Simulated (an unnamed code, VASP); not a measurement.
Two plane-wave programs on Al2Cu

```
Al Cu
1.0
     4.10518    0.00000    0.00000
     0.00000    4.10518    0.00000
     0.00000    0.00000    2.89131
Al Cu
2 1
Direct
  0.50000 0.00000 0.50000
  0.00000 0.50000 0.50000
  0.00000 0.00000 0.00000
```

Alike in both runs: task single point; functional LDA; k mesh 4 × 4 × 6; occupations gaussian, width 0.1 eV; no spin polarisation.

|  | VASP | unnamed code |
| --- | --- | --- |
| version | VASP 6.6.1 | unnamed code |
| potentials or method | VASP PAW LDA potentials, release 64 (Al, Cu) | scalar-relativistic, plane waves, PAW |
| plane-wave cutoff (eV) | 520 | 420 |
| valence electrons in the cell | 17 | 25 |

The unnamed code gave:

- gap on the k mesh at the Fermi level (eV): none
- pressure (GPa): -5.2
- traceless stress, the component that is largest in VASP (GPa): 1.88

Task: Which values does VASP return?

Result: gap on the k mesh at the Fermi level (eV): none; pressure (GPa): -4.6; traceless stress, the component that is largest in VASP (GPa): 1.92.

The unnamed code warns that its potentials were made for another functional, while VASP's fit it. LDA's correlation is that of Perdew and Zunger in VASP and of Perdew and Wang (1992) in the unnamed code. A gap of «none» marks a metal or a gap that the smearing closes. VASP's potentials hold 17 valence electrons a cell and the unnamed code's 25, so a difference there can come from the potentials and not from the codes.

The k mesh is coarse, so the values compare programs but aren't converged.

How long it took:

|  | VASP | unnamed code |
| --- | --- | --- |
| wall time | not given | 0.96 s |
| run on | 1 core | 4 threads |
| processor | Intel Xeon 6975P-C (Granite Rapids) | Arm Neoverse V2 |
| launch command | `mpirun -np 1 vasp_std > vasp.out` | `dft run input.yaml --threads 4 --pin off --max-ram 10240MiB --backend cpu --events-out ev --progress --plain --runs-dir out` |

Each run was timed once on a shared host, so it is rough. A time includes anything else that the run computed. The unnamed code was a development build. These times show the scale of the cost.
